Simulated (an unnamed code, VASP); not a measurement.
**NaAl3O: VASP beside the unnamed code**

Contents of INCAR:

```
ALGO = Normal
EDIFF = 1E-6
EDIFFG = -0.04
ENCUT = 600
GGA = PE
IBRION = 2
ISIF = 3
ISMEAR = 0
LASPH = T
LCHARG = F
LREAL = F
LWAVE = F
NELM = 100
NSW = 90
PREC = Accurate
SIGMA = 0.1
```

KPOINTS

```
k-points
0
Gamma
  4 4 4
```

POSCAR

```
NaAl3O
1.0
    4.4049178900      0.0000000000      0.0000000000
    0.0000000000      4.4049178900      0.0000000000
    0.0000000000      0.0000000000      4.4049178900
Na Al O
1 3 1
Direct
    0.0000000000      0.0000000000      0.0000000000
    0.5000000000      0.0000000000      0.0000000000
    0.0000000000      0.5000000000      0.0000000000
    0.0000000000      0.0000000000      0.5000000000
    0.5000000000      0.5000000000      0.5000000000
```

Input for the unnamed code:

```yaml
crystal:
  lattice:
    - [4.40491789, 0.0, 0.0]
    - [0.0, 4.40491789, 0.0]
    - [0.0, 0.0, 4.40491789]
  atoms:
    - { symbol: Na, position: [0.0, 0.0, 0.0] }
    - { symbol: Al, position: [0.5, 0.0, 0.0] }
    - { symbol: Al, position: [0.0, 0.5, 0.0] }
    - { symbol: Al, position: [0.0, 0.0, 0.5] }
    - { symbol: O, position: [0.5, 0.5, 0.5] }
basis:
  ecutwfc: 420
kpoints:
  mp_grid: { grid: [4, 4, 4] }
hamiltonian:
  xc: pbe
scf:
  occupations: { method: gaussian, width: 0.1 }
  lower_state_search: "off"
output:
  forces: true
  stress: true
  eigenvalues: true
relax:
  adjacent_minimum: "off"
  f_tol: 0.04
  max_steps: 70
  cell: { stress_tol: 0.4 }
```

Alike in both runs: task relaxation of cell and atoms; functional PBE; k mesh 4 × 4 × 4; occupations gaussian, width 0.1 eV; no spin polarisation.

|  | VASP | unnamed code |
| --- | --- | --- |
| version | VASP 6.6.1 | unnamed code |
| potentials or method | VASP PAW PBE potentials, release 64 (Na_pv, Al, O), cutoff 600 eV | scalar-relativistic, plane waves, PAW |
| valence electrons in the cell | 22 | 24 |

The unnamed code gave:

* gap on the k mesh at the Fermi level, each at its own relaxed structure (eV): none
* relaxed volume (Å³/atom): 27.27
* relaxed cell length with the largest relative difference (Å): 5.147

Problem. Estimate VASP's values.

Solution. gap on the k mesh at the Fermi level, each at its own relaxed structure (eV): none; relaxed volume (Å³/atom): 26.70; relaxed cell length with the largest relative difference (Å): 5.111.

A gap of «none» marks a metal or a gap that the smearing closes. VASP's potentials hold 22 valence electrons a cell and the unnamed code's 24, so a difference there can come from the potentials and not from the codes.

Noted on VASP's run: the volume moved by over 15 %.

Time and hardware:

|  | VASP | unnamed code |
| --- | --- | --- |
| wall time | not given | 12 s |
| run on | 1 core | 1 thread |
| processor | Intel Xeon 6975P-C (Granite Rapids) | Arm Neoverse V2 |
| launch command | `mpirun -np 1 vasp_std > vasp.out` | `dft run input.yaml --threads 1 --pin off --max-ram 2560MiB --backend cpu --events-out ev --progress --plain --runs-dir out` |

Each run was timed once on a shared host, so it is rough. The unnamed code's time covers its whole relaxation, of 8 steps. The unnamed code was a development build.
